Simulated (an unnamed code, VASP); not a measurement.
# One calculation of Sn3Se, two programs

INCAR

```
  PREC = Accurate
  ENCUT = 520
  EDIFF = 1E-6
  ISMEAR = 0
  SIGMA = 0.15
  LREAL = False
  LASPH = True
  NELM = 100
  ALGO = Normal
  ISIF = 2
  LWAVE = False
  LCHARG = False
  GGA = PS
  NBANDS = 32
```

File KPOINTS:

```
Automatic mesh
0
Gamma
  12 12 12
```

File POSCAR:

```
Sn3Se
1.0
    0.0000000000      3.6581854746      3.9782767036
    3.6581854746      0.0000000000      3.9782767036
    3.6581854746      3.6581854746      0.0000000000
Sn Se
3 1
Direct
    0.2500000000      0.2500000000      0.2500000000
    0.7500000000      0.7500000000      0.7500000000
    0.5000000000      0.5000000000      0.5000000000
    0.0000000000      0.0000000000      0.0000000000
```

Input for the unnamed code:

```yaml
crystal:
  lattice:
    - [0.0, 3.6581854746, 3.9782767036]
    - [3.6581854746, 0.0, 3.9782767036]
    - [3.6581854746, 3.6581854746, 0.0]
  atoms:
    - { symbol: Sn, position: [0.25, 0.25, 0.25] }
    - { symbol: Sn, position: [0.75, 0.75, 0.75] }
    - { symbol: Sn, position: [0.5, 0.5, 0.5] }
    - { symbol: Se, position: [0.0, 0.0, 0.0] }
basis:
  ecutwfc: 420
kpoints:
  mp_grid: { grid: [12, 12, 12] }
hamiltonian:
  xc: pbesol
scf:
  occupations: { method: gaussian, width: 0.15 }
output:
  forces: true
  stress: true
  eigenvalues: true
  write_density: true
  write_potential: true
  elf: true
  volumetric_format: npy
```

Change from the starting cell: strain +0.0875 x Voigt [0, 0, 1, 0, 0, 0], atoms carried along.

Alike in both runs: task single point; functional PBEsol; k mesh 12 × 12 × 12; occupations gaussian, width 0.15 eV; no spin polarisation.

```csv
,VASP,unnamed code
version,VASP 6.6.1,unnamed code
potentials or method,"VASP PAW PBE potentials, release 64 (Sn_d, Se)","scalar-relativistic, plane waves, PAW"
plane-wave cutoff (eV),520,420
valence electrons in the cell,48,58
```

|  | VASP | unnamed code | unnamed code less VASP |
| --- | --- | --- | --- |
| gap on the k mesh at the Fermi level (eV) | none | none | - |
| pressure (GPa) | -3.9 | -3.9 | +0.03 |
| traceless stress, the component that is largest in VASP (GPa) | -0.18 | -0.18 | +0.001 |

VASP's potentials were made for PBE, not for PBEsol. A gap of «none» marks a metal or a gap that the smearing closes. VASP's potentials hold 48 valence electrons a cell and the unnamed code's 58, so a difference there can come from the potentials and not from the codes.

How long it took:

|  | unnamed code | VASP |
| --- | --- | --- |
| wall time | 21 s | not given |
| run on | 1 thread | 1 core |
| processor | Intel Xeon 6975P-C (Granite Rapids) | Intel Xeon 8259CL |
| launch command | `dft run input.yaml --threads 1 --pin off --max-ram 2560MiB --backend cpu --events-out ev --progress --plain --runs-dir out` | `mpirun -np 1 vasp_std > vasp.out` |

Each run was timed once on a shared host, so it is rough. A time includes anything else that the run computed. The unnamed code was a development build. These times show the scale of the cost.
